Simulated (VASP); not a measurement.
# In2SnTe3 (P-4m2) in VASP: notebook, part 2 of 2

VASP 6.6.1. Earlier steps stand in the parts before.

## Step 4: Relaxation of cell and atoms, PBE

Contents of INCAR:

```
ALGO = Normal
EDIFF = 1E-6
EDIFFG = -0.04
ENCUT = 600
GGA = PE
IBRION = 2
ISIF = 3
ISMEAR = 0
LASPH = True
LCHARG = False
LREAL = False
LWAVE = False
NELM = 80
NSW = 90
PREC = Accurate
SIGMA = 0.1
```

Contents of KPOINTS:

```
k-points
0
Gamma
  4 4 2
```

Contents of POSCAR:

```
In2SnTe3
1.0
    4.3780653000      0.0000000000      0.0000000000
    0.0000000000      4.3780653000      0.0000000000
    0.0000000000      0.0000000000      9.6452888900
In Sn Te
2 1 3
Direct
    0.0000000000      0.5000000000      0.7315000300
    0.5000000000      0.0000000000      0.2684999700
    0.0000000000      0.0000000000      0.0000000000
    0.0000000000      0.5000000000      0.3835000100
    0.5000000000      0.0000000000      0.6164999900
    0.5000000000      0.5000000000      0.0000000000
```

Potentials or basis: VASP PAW PBE potentials, release 64 (In_d, Sn_d, Te).

Started as:

```
$ cat potpaw_PBE.64/In_d/POTCAR potpaw_PBE.64/Sn_d/POTCAR potpaw_PBE.64/Te/POTCAR > POTCAR
$ mpirun -np 1 vasp_std > vasp.out
```

OUTCAR:

```text
EDIFF = 1E-6
   EDIFFG = -0.04
   ENCUT = 600
   GGA = PE
   IBRION = 2
   ISIF = 3
   ISMEAR = 0
   LASPH = True
   LREAL = False
   NELM = 80
   NSW = 90
   PREC = Accurate

 ion  position               nearest neighbor table
   1  0.000  0.500  0.732-   5 3.29   5 3.29   5 3.29   5 3.29   4 3.36   3 3.39   6 3.39   6 3.39
                             3 3.39
   2  0.500  0.000  0.268-   4 3.29   4 3.29   4 3.29   4 3.29   5 3.36   6 3.39   3 3.39   6 3.39
                             3 3.39
   3  0.000  0.000  0.000-   6 3.10   6 3.10   6 3.10   6 3.10   2 3.39   2 3.39   1 3.39   1 3.39

   4  0.000  0.500  0.384-   2 3.29   2 3.29   2 3.29   2 3.29   1 3.36
   5  0.500  0.000  0.616-   1 3.29   1 3.29   1 3.29   1 3.29   2 3.36
   6  0.500  0.500  0.000-   3 3.10   3 3.10   3 3.10   3 3.10   2 3.39   1 3.39   1 3.39   2 3.39

  LATTYP: Found a simple tetragonal cell.
 ALAT       =     4.3780653000
 C/A-ratio  =     2.2030938849

  Lattice vectors:

 A1 = (   4.3780653000,   0.0000000000,   0.0000000000)
 A2 = (   0.0000000000,   4.3780653000,   0.0000000000)
 A3 = (   0.0000000000,   0.0000000000,   9.6452888900)

Analysis of symmetry for initial positions (statically):
=====================================================================
 Subroutine PRICEL returns:
 Original cell was already a primitive cell.

 Routine SETGRP: Setting up the symmetry group for a
 simple tetragonal supercell.

 Subroutine GETGRP returns: Found  8 space group operations
 (whereof  8 operations were pure point group operations)
 out of a pool of 16 trial point group operations.

The static configuration has the point symmetry D_2d.

[... 271 lines left out ...]
  free  energy   TOTEN  =       -18.7104643919 eV

  energy  without entropy=      -18.6923614874  energy(sigma->0) =      -18.70141294

 E-fermi :   5.2030     XC(G=0):  -8.7789

 val. band max:        4.7228111644   @ k =   0.2500   0.0000   0.0000
 cond. band min:       5.2490802832   @ k =   0.5000   0.2500   0.0000
 fundamental gap:      0.5262691188
 Fermi energy:         5.2030118377

 k-point     1 :       0.0000    0.0000    0.0000
  band No.  band energies     occupation
      1     -16.9347      2.00000
      2     -16.8869      2.00000
      3     -16.8869      2.00000
      4     -16.8178      2.00000
      5     -16.8149      2.00000
      6      -9.5372      2.00000
[... 433 lines left out ...]
     33       8.5646      0.00000
     34       8.6750      0.00000

[... ionic steps 4 to 43 ...]

--------------------------------------- Ionic step       44  -------------------------------------------

 number of electron      57.9999997 magnetization

------------------------ aborting loop because EDIFF is reached ----------------------------------------
[... 75 lines left out ...]
--------------------------------------- Ionic step       46  -------------------------------------------

 number of electron      57.9999983 magnetization

 Free energy of the ion-electron system (eV)
  ---------------------------------------------------
  ext. energy  EPLUGINS =         0.00000000
  ---------------------------------------------------
  free energy    TOTEN  =       -19.31431224 eV

  energy without entropy =      -19.30137530  energy(sigma->0) =      -19.30784377

 E-fermi :   5.7967     XC(G=0):  -9.1252

 val. band max:        5.3613341250   @ k =   0.2500   0.0000   0.0000
 cond. band min:       5.8445822592   @ k =   0.2500   0.2500   0.5000
 fundamental gap:      0.4832481342
 Fermi energy:         5.7966613465

 k-point     1 :       0.0000    0.0000    0.0000
  band No.  band energies     occupation
      1     -16.3747      2.00000
      2     -16.3281      2.00000
      3     -16.3281      2.00000
      4     -16.2599      2.00000
      5     -16.2571      2.00000
      6      -8.9165      2.00000
[... 466 lines left out ...]
  FREE ENERGIE OF THE ION-ELECTRON SYSTEM (eV)
  ---------------------------------------------------
  free  energy   TOTEN  =       -19.3143122425 eV

  energy  without entropy=      -19.3013752979  energy(sigma->0) =      -19.30784377

 reached required accuracy - stopping structural energy minimisation
```

CONTCAR:

```text
In2SnTe3
   1.00000000000000
     4.3449208062136675   -0.0000000000000000   -0.0000000000000000
    -0.0000000000000000    4.3449208062136675   -0.0000000000000000
     0.0000000000000000   -0.0000000000000000   10.5479183921891160
  In              Sn              Te
     2     1     3
Direct
     0.0000000000000000    0.5000000000000000    0.6222956503077727
     0.5000000000000000    0.0000000000000000    0.3777043496922273
     0.0000000000000000    0.0000000000000000    0.0000000000000000
     0.0000000000000000    0.5000000000000000    0.3327833904831115
     0.5000000000000000    0.0000000000000000    0.6672166095168880
     0.5000000000000000    0.5000000000000000    0.0000000000000000

  0.00000000E+00  0.00000000E+00  0.00000000E+00
  0.00000000E+00  0.00000000E+00  0.00000000E+00
  0.00000000E+00  0.00000000E+00  0.00000000E+00
  0.00000000E+00  0.00000000E+00  0.00000000E+00
  0.00000000E+00  0.00000000E+00  0.00000000E+00
  0.00000000E+00  0.00000000E+00  0.00000000E+00
```

Wall time 24 min (1 thread of Intel Xeon 6975P-C (Granite Rapids), shared host); peak memory 0.39 GiB.

What came out:

```yaml
Free_energy: -19.3143 eV
Relaxed_volume: 33.19 Å³/atom
Relaxed_cell: a = 4.345 Å, b = 4.345 Å, c = 10.548 Å, α = 90.00°, β = 90.00°, γ = 90.00°
Space_group_after_relaxing_to_0.1_Å: P-4m2 (No. 115)
Energy_gained_by_relaxing: 149.1 meV/atom
Ionic_steps: 46
Pressure_after_relaxing: 0.0 GPa
Largest_force_after_relaxing: 0.033 eV/Å
Band_gap_on_the_k_mesh: zero (bands 29 and 30 overlap by 1.80 eV)
```

Forces in eV/Å, atoms in the order of the input:
```
In   0.000  0.000 -0.033
In   0.000  0.000  0.033
Sn   0.000  0.000  0.000
Te   0.000  0.000 -0.007
Te   0.000  0.000  0.007
Te   0.000  0.000  0.000
```

Step by step:
| step | energy change (eV) | largest force (eV/Å) | pressure (GPa) | volume (Å³) |
| --- | --- | --- | --- | --- |
| 1 | 0.0000 | 0.8834 | -0.47 | 184.88 |
| 3 | -0.2908 | 0.4877 | 2.24 | 175.13 |
| 5 | -0.4869 | 0.3081 | 0.47 | 185.57 |
| 7 | -0.5203 | 0.2493 | -0.69 | 196.06 |
| 9 | -0.5243 | 0.2557 | -0.40 | 193.19 |
| 11 | -0.6058 | 0.2400 | -0.47 | 191.74 |
| 13 | -0.6424 | 0.1293 | -0.29 | 190.33 |
| 15 | -0.6497 | 0.0578 | 0.57 | 187.44 |
| 17 | -0.6595 | 0.0564 | 0.27 | 190.04 |
| 19 | -0.6680 | 0.1447 | 0.13 | 196.03 |
| 21 | -0.6970 | 0.2451 | -0.61 | 203.62 |
| 23 | -0.7360 | 0.2986 | -1.62 | 215.68 |
| 25 | -0.7471 | 0.2679 | -1.80 | 218.72 |
| 27 | -0.7498 | 0.2421 | -1.93 | 220.68 |
| 29 | -0.7828 | 0.2049 | -1.71 | 219.56 |
| 31 | -0.8670 | 0.0234 | -0.60 | 214.50 |
| 33 | -0.8700 | 0.0221 | -0.30 | 213.41 |
| 35 | -0.8736 | 0.0593 | -0.16 | 211.81 |
| 37 | -0.8767 | 0.1447 | 0.02 | 209.00 |
| 39 | -0.8827 | 0.1504 | -0.20 | 205.18 |
| 41 | -0.8867 | 0.1141 | 0.10 | 201.72 |
| 43 | -0.8911 | 0.0903 | -0.18 | 201.61 |
| 45 | -0.8938 | 0.0501 | 0.12 | 199.07 |
| 46 | -0.8946 | 0.0332 | 0.04 | 199.13 |

Final structure:
```
In Sn Te
1.0
     4.34492    0.00000    0.00000
     0.00000    4.34492    0.00000
     0.00000    0.00000   10.54792
In Sn Te
2 1 3
Direct
  0.00000 0.50000 0.62230
  0.50000 0.00000 0.37770
  0.00000 0.00000 0.00000
  0.00000 0.50000 0.33278
  0.50000 0.00000 0.66722
  0.50000 0.50000 0.00000
```

Caveat: spin-orbit coupling is left out, which moves the levels of the heavy elements.

## Step 5: Summary

```csv
task,cell,cutoff (eV),gap on the mesh (eV),pressure (GPa),largest force (eV/Å)
single point,"a = 4.378, b = 4.378, c = 9.645 Å, 6 atoms, atomic positions A",520,none,-0.5,0.88
single point,"a = 4.349, b = 4.349, c = 10.573 Å, 6 atoms, atomic positions B",520,none,0.0,0.01
relaxation of cell and atoms,"relaxed from a = 4.378, b = 4.378, c = 9.645 Å, 6 atoms, atomic positions A",600,none,0.0,0.03
```

Alike in all rows: level PBE; potentials or basis VASP PAW PBE potentials, release 64 (In_d, Sn_d, Te); no spin polarisation; k mesh 4 × 4 × 2; smearing gaussian 0.1 eV.

Caveats: some runs use coarse meshes; spin-orbit coupling is left out, which moves the levels of the heavy elements.

Absolute energies hang on the potentials; compare differences alone.

The gap in the log of VASP goes by the Fermi energy; the results here count the filled bands.